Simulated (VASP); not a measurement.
# NaHF2 (P1) in VASP: single point with PBEsol

Aim: the single point of NaHF2 with PBEsol.

All numbers are computed with VASP 6.6.1; they aren't measurements. Logs are shortened: lines on timing, memory, paths and dates and some standing lists are left out, and cuts for length are marked.

## Step 1: The cell of the first run

The typed cell holds 16 atoms: a = 6.120 Å, b = 6.120 Å, c = 6.120 Å, α = 68.79°, β = 68.79°, γ = 68.79°.

## Step 2: Single point, PBEsol (dynamics (nvt langevin) at 200 K, volume x 1.0, from the last frame before)

Input file INCAR:

```
PREC = Accurate
ENCUT = 520
EDIFF = 1E-7
ISMEAR = -1
SIGMA = 0.02
LREAL = Auto
LASPH = True
NELM = 100
ALGO = Normal
ISIF = 2
LWAVE = False
LCHARG = True
GGA = PS
LELF = True
LVHAR = True
NBANDS = 58
```

Input file KPOINTS:

```
Automatic mesh
0
Gamma
  3 3 3
```

Input file POSCAR:

```
NaHF2
1.0
   -3.4568904342      1.9958366228     -4.6388706988
    3.4568904342      1.9958366228     -4.6388706988
    0.0000000000     -3.9916732455     -4.6388706988
Na H F
4 4 8
Direct
    0.5044359929     -0.0065342081      0.5122322121
    0.0004020211      0.4842449521      0.5033814280
    0.4859650118      0.5040352982      0.0052328620
   -0.0041882054      0.0168170886     -0.0096244883
   -0.0104724122      0.5222071839      0.0072691317
    0.4880110485      0.0093016328      0.0108249999
    0.0102767586     -0.0148909468      0.4820519406
    0.4950194392      0.5052748987      0.5205626677
    0.0928172002      0.5860792901      0.0696162891
    0.5817999000      0.0744980247      0.0890537405
    0.0704533922      0.0712804360      0.5824521252
    0.5729859047      0.5902048479      0.5792402236
    0.9079322571      0.4301635712      0.9266859865
    0.4373348029      0.9224039805      0.9166926340
    0.9211130479      0.9154900753      0.4209284356
    0.4352346551      0.4073917131      0.4241791501
```

Potentials or basis: VASP PAW PBE potentials, release 64 (Na_pv, H, F).

The run is started by

```bash
cat potpaw_PBE.64/Na_pv/POTCAR potpaw_PBE.64/H/POTCAR potpaw_PBE.64/F/POTCAR > POTCAR
mpirun -np 1 vasp_std > vasp.out
```

OUTCAR:

```text
PREC = Accurate
   ENCUT = 520
   EDIFF = 1E-7
   ISMEAR = -1
   LREAL = Auto
   LASPH = True
   NELM = 100
   ISIF = 2
   GGA = PS

 ion  position               nearest neighbor table
   1  0.504  0.993  0.512-  12 2.25  14 2.26  16 2.30  15 2.31
   2  0.000  0.484  0.503-  11 2.30
   3  0.486  0.504  0.005-   9 2.19  16 2.34  14 2.34  13 2.35
   4  0.996  0.017  0.990-  11 2.29  13 2.30  10 2.30
   5  0.990  0.522  0.007-   9 1.08  13 1.18
   6  0.488  0.009  0.011-  14 1.09  10 1.10
   7  0.010  0.985  0.482-  15 1.02  11 1.15
   8  0.495  0.505  0.521-  12 1.03  16 1.19
   9  0.093  0.586  0.070-   5 1.08   3 2.19
  10  0.582  0.074  0.089-   6 1.10   4 2.30
  11  0.070  0.071  0.582-   7 1.15   4 2.29   2 2.30
  12  0.573  0.590  0.579-   8 1.03   1 2.25
  13  0.908  0.430  0.927-   5 1.18   4 2.30   3 2.35
  14  0.437  0.922  0.917-   6 1.09   1 2.26   3 2.34
  15  0.921  0.915  0.421-   7 1.02   1 2.31
  16  0.435  0.407  0.424-   8 1.19   1 2.30   3 2.34

  LATTYP: Found a trigonal (rhomboedric) cell.
 ALAT       =     6.1198510324
 COS(alpha) =     0.3618547753

  Lattice vectors:

 A1 = (  -3.4568904342,   1.9958366228,  -4.6388706988)
 A2 = (   3.4568904342,   1.9958366228,  -4.6388706988)
 A3 = (   0.0000000000,  -3.9916732455,  -4.6388706988)

Analysis of symmetry for initial positions (statically):
=====================================================================
 Subroutine PRICEL returns:
 Original cell was already a primitive cell.

 Routine SETGRP: Setting up the symmetry group for a
 trigonal (rhombohedral) supercell.

 Subroutine GETGRP returns: Found  1 space group operations
 (whereof  1 operations were pure point group operations)
 out of a pool of 12 trial point group operations.

The static configuration has the point symmetry C_1 .

Analysis of symmetry for dynamics (positions and initial velocities):
=====================================================================
 Subroutine PRICEL returns:
 Original cell was already a primitive cell.

 Routine SETGRP: Setting up the symmetry group for a
 trigonal (rhombohedral) supercell.

 Subroutine GETGRP returns: Found  1 space group operations
 (whereof  1 operations were pure point group operations)
 out of a pool of 12 trial point group operations.

The dynamic configuration has the point symmetry C_1 .

 Subroutine INISYM returns: Found  1 space group operations
 (whereof  1 operations are pure point group operations),
 and found     1 'primitive' translations

----------------------------------------------------------------------------------------

                                     Primitive cell

  volume of cell :     192.0322

  direct lattice vectors                    reciprocal lattice vectors
    -3.456890434  1.995836623 -4.638870699    -0.144638660  0.083507169 -0.071856569
     3.456890434  1.995836623 -4.638870699     0.144638660  0.083507169 -0.071856569
     0.000000000 -3.991673245 -4.638870699     0.000000000 -0.167014339 -0.071856569

  length of vectors
     6.119851032  6.119851032  6.119851032     0.181816269  0.181816269  0.181816269

  position of ions in fractional coordinates (direct lattice)
     0.504435993  0.993465792  0.512232212
     0.000402021  0.484244952  0.503381428
     0.485965012  0.504035298  0.005232862
     0.995811795  0.016817089  0.990375512
     0.989527588  0.522207184  0.007269132
     0.488011048  0.009301633  0.010825000
[... 8 lines left out ...]
     0.921113048  0.915490075  0.420928436
     0.435234655  0.407391713  0.424179150

  ion indices of the primitive-cell ions
   primitive index   ion index
                 1           1
                 2           2
                 3           3
                 4           4
                 5           5
                 6           6
[... 8 lines left out ...]
                15          15
                16          16

----------------------------------------------------------------------------------------

 KPOINTS: Automatic mesh

Automatic generation of k-mesh.
 Grid dimensions read from file:
 generate k-points for:    3    3    3

 Generating k-lattice:

  Cartesian coordinates                     Fractional coordinates (reciprocal lattice)
    -0.048212887  0.027835723 -0.023952190     0.333333333  0.000000000  0.000000000
     0.048212887  0.027835723 -0.023952190     0.000000000  0.333333333  0.000000000
     0.000000000 -0.055671446 -0.023952190     0.000000000  0.000000000  0.333333333

  Length of vectors
     0.060605423  0.060605423  0.060605423

  Shift w.r.t. Gamma in fractional coordinates (k-lattice)
     0.000000000  0.000000000  0.000000000

 Subroutine IBZKPT returns following result:
 ===========================================

 Found     14 irreducible k-points:

 Following reciprocal coordinates:
            Coordinates               Weight
  0.000000  0.000000  0.000000      1.000000
  0.333333 -0.000000  0.000000      2.000000
 -0.000000  0.333333  0.000000      2.000000
  0.000000  0.000000  0.333333      2.000000
  0.333333  0.333333  0.000000      2.000000
 -0.333333  0.000000 -0.333333      2.000000
 -0.000000  0.333333  0.333333      2.000000
 -0.333333  0.333333  0.000000      2.000000
  0.333333  0.000000 -0.333333      2.000000
 -0.000000 -0.333333  0.333333      2.000000
  0.333333  0.333333  0.333333      2.000000
 -0.333333  0.333333  0.333333      2.000000
  0.333333 -0.333333  0.333333      2.000000
  0.333333  0.333333 -0.333333      2.000000
   k-points           NKPTS =     14   k-points in BZ     NKDIM =     14   number of bands    NBANDS=     58
   number of dos      NEDOS =    301   number of ions     NIONS =     16
   total plane-waves  NPLWV = 110592
   dimension x,y,z NGX =    48 NGY =   48 NGZ =   48
   dimension x,y,z NGXF=    96 NGYF=   96 NGZF=   96
   ions per type =               4   4   8
   NGX,Y,Z   is equivalent  to a cutoff of  13.04, 13.04, 13.04 a.u.
   NGXF,Y,Z  is equivalent  to a cutoff of  26.08, 26.08, 26.08 a.u.
 SYSTEM =  unknown system
   PREC   = accura    normal or accurate (medium, high low for compatibility)
   ISTART =      0    job   : 0-new  1-cont  2-samecut
   ICHARG =      2    charge: 1-file 2-atom 10-const
   ISPIN  =      1    spin polarized calculation?
   LNONCOLLINEAR =      F non collinear calculations
   LSORBIT =      F    spin-orbit coupling
   LASPH  =      T    aspherical Exc in radial PAW
   ENCUT  =  520.0 eV  38.22 Ry    6.18 a.u.  11.38 11.38 11.38*2*pi/ulx,y,z
   NELM   =    100;   NELMIN=  2; NELMDL= -5     # of ELM steps
   EDIFF  = 0.1E-06   stopping-criterion for ELM
   LREAL  =      T    real-space projection
   EDIFFG = 0.1E-05   stopping-criterion for IOM
   NSW    =      0    number of steps for IOM
   IBRION =     -1    ionic relax: 0-MD 1-quasi-New 2-CG
   NFREE  =      0    steps in history (QN), initial steepest desc. (CG)
   ISIF   =      2    stress and relaxation
   ISYM   =      2    0-nonsym 1-usesym 2-fastsym
   POTIM  = 0.5000    time-step for ionic-motion
   TEBEG  =    0.0;   TEEND  =   0.0 temperature during run
   PSTRESS=    0.0 pullay stress
   NELECT =      88.0000    total number of electrons
   NUPDOWN=      -1.0000    fix difference up-down
   EMIN   =  10.00;   EMAX   =-10.00  energy-range for DOS
   EFERMI =   0.00;   METHOD = LEGACY
   ISMEAR =    -1;   SIGMA  =   0.02  broadening in eV -4-tet -1-fermi 0-gaus
   EFERMI_NEDOS =   21; number of points for ismear=-14 and -15
   IALGO  =     38    algorithm
   IMIX   =      4    mixing-type and parameters
     AMIX     =   0.40;   BMIX     =  1.00
     AMIX_MAG =   1.60;   BMIX_MAG =  1.00
  volume/ion in A,a.u.               =      12.00        80.99
  Fermi-wavevector in a.u.,A,eV,Ry     =   1.262150  2.385118 21.674393  1.593023
  Thomas-Fermi vector in A             =   2.395573
   LORBIT       =      0    0 simple, 1 ext, 2 COOP (PROOUT), +10 PAW based schemes
   GGA     = PS    functional components
   LHFCALC =     F    Hartree Fock is set to
   AEXX    =    0.0000 exact exchange contribution
   IVDW    =     0    specifies the selected vdW correction
   LEPSILON=     F    determine dielectric tensor
   LRPA    =     F    only Hartree local field effects (RPA)
 non-spin polarized calculation
  energy-cutoff  :      520.00
  volume of cell :      192.03
 maximum number of plane-waves:      5195
 NGX is ok and might be reduce to    48
   NGX = 23   NGY = 23   NGZ = 23

 number of electron      87.9999993 magnetization

 Free energy of the ion-electron system (eV)
  ---------------------------------------------------
  ext. energy  EPLUGINS =         0.00000000
  ---------------------------------------------------
  free energy    TOTEN  =       -70.22724413 eV

  energy without entropy =      -70.22724413  energy(sigma->0) =      -70.22724413

 E-fermi :  -3.2968     XC(G=0):  -8.1624

 val. band max:       -3.7613475333   @ k =   0.3333   0.3333   0.3333
 cond. band min:       2.9344839794   @ k =   0.0000   0.0000   0.0000
 fundamental gap:      6.6958315127
 Fermi energy:        -3.2968385544

 k-point     1 :       0.0000    0.0000    0.0000
  band No.  band energies     occupation
      1     -24.7977      2.00000
      2     -24.7196      2.00000
      3     -24.5539      2.00000
      4     -24.4515      2.00000
      5     -23.2792      2.00000
      6     -23.2371      2.00000
[... 48 lines left out ...]
     55       9.4420      0.00000
     56       9.5454      0.00000

 k-point     2 :       0.3333   -0.0000    0.0000
  band No.  band energies     occupation
      1     -24.7941      2.00000
      2     -24.7431      2.00000
      3     -24.5753      2.00000
      4     -24.4768      2.00000
      5     -23.2182      2.00000
      6     -23.1842      2.00000
[... 48 lines left out ...]
     55      10.2604      0.00000
     56      10.3605      0.00000

 k-point     3 :      -0.0000    0.3333    0.0000
  band No.  band energies     occupation
      1     -24.8018      2.00000
      2     -24.7446      2.00000
      3     -24.5696      2.00000
      4     -24.4766      2.00000
      5     -23.2313      2.00000
      6     -23.1855      2.00000
[... 582 lines left out ...]
 k-point    13 :       0.3333   -0.3333    0.3333
  band No.  band energies     occupation
      1     -24.8127      2.00000
      2     -24.7771      2.00000
      3     -24.6113      2.00000
      4     -24.5237      2.00000
      5     -23.1180      2.00000
      6     -23.0328      2.00000
[... 48 lines left out ...]
     55      10.5915      0.00000
     56      11.2123      0.00000

 k-point    14 :       0.3333    0.3333   -0.3333
  band No.  band energies     occupation
      1     -24.8131      2.00000
      2     -24.7762      2.00000
      3     -24.6118      2.00000
      4     -24.5238      2.00000
      5     -23.1136      2.00000
      6     -23.0494      2.00000
[... 48 lines left out ...]
     55      10.6138      0.00000
     56      11.2644      0.00000
 [bands above 56 left out]

------------------------ aborting loop because EDIFF is reached ----------------------------------------

  FORCE on cell =-STRESS in cart. coord.  units (eV):
  Direction    XX          YY          ZZ          XY          YZ          ZX
  --------------------------------------------------------------------------------------
  -------------------------------------------------------------------------------------
  Total       -0.7887722     -0.7961124     10.6976509      0.0700589     -0.1359329     -0.1168396
  in kB       -6.5809420     -6.6421832     89.2534237      0.5845206     -1.1341253     -0.9748244
  external PRESSURE =      25.3434328 kB  Pullay stress =       0.0000000 kB

 VOLUME and BASIS-vectors are now :
 -----------------------------------------------------------------------------
  energy-cutoff  :      520.00
  volume of cell :      192.03
      direct lattice vectors                 reciprocal lattice vectors
    -3.456890434  1.995836623 -4.638870699    -0.144638660  0.083507169 -0.071856569
     3.456890434  1.995836623 -4.638870699     0.144638660  0.083507169 -0.071856569
     0.000000000 -3.991673245 -4.638870699     0.000000000 -0.167014339 -0.071856569

 POSITION                                       TOTAL-FORCE (eV/Angst)
 -----------------------------------------------------------------------------------
      1.69052      0.94490     -9.32475         0.206511      0.195880     -0.005854
      1.67259     -1.04206     -4.58334        -0.006411      0.056261     -0.125758
      0.06247      1.95499     -4.61676        -0.325173      0.032620     -0.298859
     -3.38428     -1.93221     -9.29168        -0.063458     -0.089574      0.010875
     -1.61548      2.98816     -7.04646        -0.279563      0.121681      0.775591
     -1.65485      0.94934     -2.35719        -0.432801      0.179135     -0.214569
[... 8 lines left out ...]
     -0.01944      1.98535    -10.47240        -0.209809      0.187877      2.880244
     -0.09625     -0.01144     -5.87655         0.239501     -0.229572      0.941851
 -----------------------------------------------------------------------------------
    total drift:                               -0.003211      0.003473     -0.002261

  FREE ENERGIE OF THE ION-ELECTRON SYSTEM (eV)
  ---------------------------------------------------
  free  energy   TOTEN  =       -70.2272441321 eV

  energy  without entropy=      -70.2272441321  energy(sigma->0) =      -70.22724413
```

Wall time 4.6 min (1 thread of AMD EPYC 9R45 (Zen 5), shared host); peak memory 0.32 GiB.

Results:

* Free energy: -70.2272 eV
* Pressure: 2.5 GPa
* Largest force: 2.894 eV/Å
* Band gap on the k mesh: 6.70 eV, indirect (least direct gap 6.73 eV)

Forces on the atoms (eV/Å):
```
Na   0.207  0.196 -0.006
Na  -0.006  0.056 -0.126
Na  -0.325  0.033 -0.299
Na  -0.063 -0.090  0.011
H   -0.280  0.122  0.776
H   -0.433  0.179 -0.215
H    0.216 -0.304 -1.227
H   -0.245  0.268  1.439
F    0.295 -0.193 -0.999
F    0.292 -0.138 -1.671
F   -0.142  0.216 -1.805
F    0.045 -0.135 -2.150
F    0.113  0.006  0.484
F    0.296 -0.173  1.966
F   -0.210  0.188  2.880
F    0.240 -0.230  0.942
```

Levels at points of the mesh, in eV from the valence-band top:
```tsv
k point	band 41	band 42	band 43	band 44	band 45	band 46	band 47	band 48
(0.00, 0.00, 0.00)	-0.18	-0.15	-0.10	-0.04	6.70	11.68	11.72	11.83
```

Caveat: the PAW data sets were made with another functional, which shifts forces and pressure a little. A k mesh can miss the band edges.
